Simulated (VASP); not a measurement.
Crystal: PbSe.

```xyz
2
Lattice="0.0000 3.0347 3.0697 3.0697 0.0000 3.0697 3.0697 3.0347 0.0000" Properties=species:S:1:pos:R:3 pbc="T T T"
Pb    0.0000    0.0000    0.0000
Se    3.0697    3.0347    3.0697
```

This cell differs from its parent crystal: uniaxial y strain -1.1%.

Base run:

```yaml
Program: VASP 6.6.1
Functional: PBE
Potentials_or_basis: VASP PAW PBE potentials, release 64 (Pb_d, Se)
Cutoff: 500 eV
k_mesh: 8 × 8 × 8
Occupations: fermi-dirac, width 0.02 eV
Spin: no spin polarisation
```

Its results: band gap on the k mesh 0.28 eV; pressure 2.6 GPa.

**Question.** The run is repeated on the same cell with these changes: functional from PBE to r2SCAN; cutoff from 500 eV to 550 eV; occupations from fermi-dirac, width 0.02 eV to gaussian, width 0.01 eV. What comes out?

**Answer.** Band gap on the k mesh 0.57 eV; pressure 1.7 GPa.

Caveats: spin-orbit coupling is left out, which moves the levels of the heavy elements; the PAW data sets were made with another functional, which shifts forces and pressure a little (at least some runs).

A k mesh can miss the band edges.

Wall time of the runs with 2 atoms in the input: PBE single point, 33 s; r2SCAN single point, 4.1 min. They ran on one MPI rank of AMD EPYC 7R43 (Zen 3). Launch command: `mpirun -np 1 vasp_std > vasp.out`. The times give a sense of scale, and aren't a controlled comparison. The hosts were shared with other jobs.
